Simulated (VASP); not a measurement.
A run of VASP 6.6.1 is set up as follows.

Contents of INCAR:

```
SYSTEM = YbB2
PREC     = Accurate       ! precision mode
ENCUT    = 600            ! plane-wave cutoff, eV
EDIFF    = 1E-6           ! SCF threshold, eV
ISMEAR   = -1             ! smearing method
SIGMA    = 0.5            ! smearing width, eV
LREAL    = .False.        ! projectors in reciprocal space
LASPH    = .True.         ! aspherical terms in the spheres
NELM     = 200            ! most SCF steps
ALGO     = Normal         ! electronic algorithm
ISIF     = 2              ! what is computed and relaxed
LWAVE    = .False.        ! write WAVECAR
LCHARG   = .True.         ! write CHGCAR
GGA      = CA             ! functional
LELF     = .True.         ! ELF
LVHAR    = .True.       
NBANDS   = 22             ! bands
GGA_COMPAT= .False.      
LMAXMIX  = 6              ! l up to which the mixer works
```

File KPOINTS:

```
Automatic mesh
0
Gamma
  7 7 6
  0 0 0
```

Contents of POSCAR:

```
YbB2
1.0
    3.2503000000      0.0000000000      0.0000000000
   -1.6251500000      2.8148423700      0.0000000000
    0.0000000000      0.0000000000      3.7315000000
Yb B
1 2
Direct
    0.0000000000      0.0000000000      0.0000000000
    0.3333333300      0.6666666700      0.5000000000
    0.6666666700      0.3333333300      0.5000000000
```

Potentials or basis: VASP PAW PBE potentials, release 64 (Yb, B).

Command:

```console
$ cat potpaw_PBE.64/Yb/POTCAR potpaw_PBE.64/B/POTCAR > POTCAR
$ mpirun -np 1 vasp_std > vasp.out
```

**Question.** Predict the band gap on the k mesh.

**Answer.** Zero (bands 15 and 16 overlap by 1.40 eV).

**Question.** Predict the pressure.

**Answer.** -26.7 GPa.

Stress tensor (GPa, compression positive):
```
-28.80   0.00   0.00
  0.00 -28.80   0.00
  0.00   0.00 -22.48
```

Caveat: the stress differs along the axes, from -29 to -22 GPa; so wide a smearing shifts energies and pressures; the PAW data sets were made with another functional, which shifts forces and pressure a little; spin-orbit coupling is left out, which moves the levels of the heavy elements. Spin polarisation is off, so any magnetic state and its effect on volume and gap are missing.

The LDA single point behind this (3 atoms in its input) took 2 min of wall time on one MPI rank of Intel Xeon 8481C. The host was shared, so the time is rough.
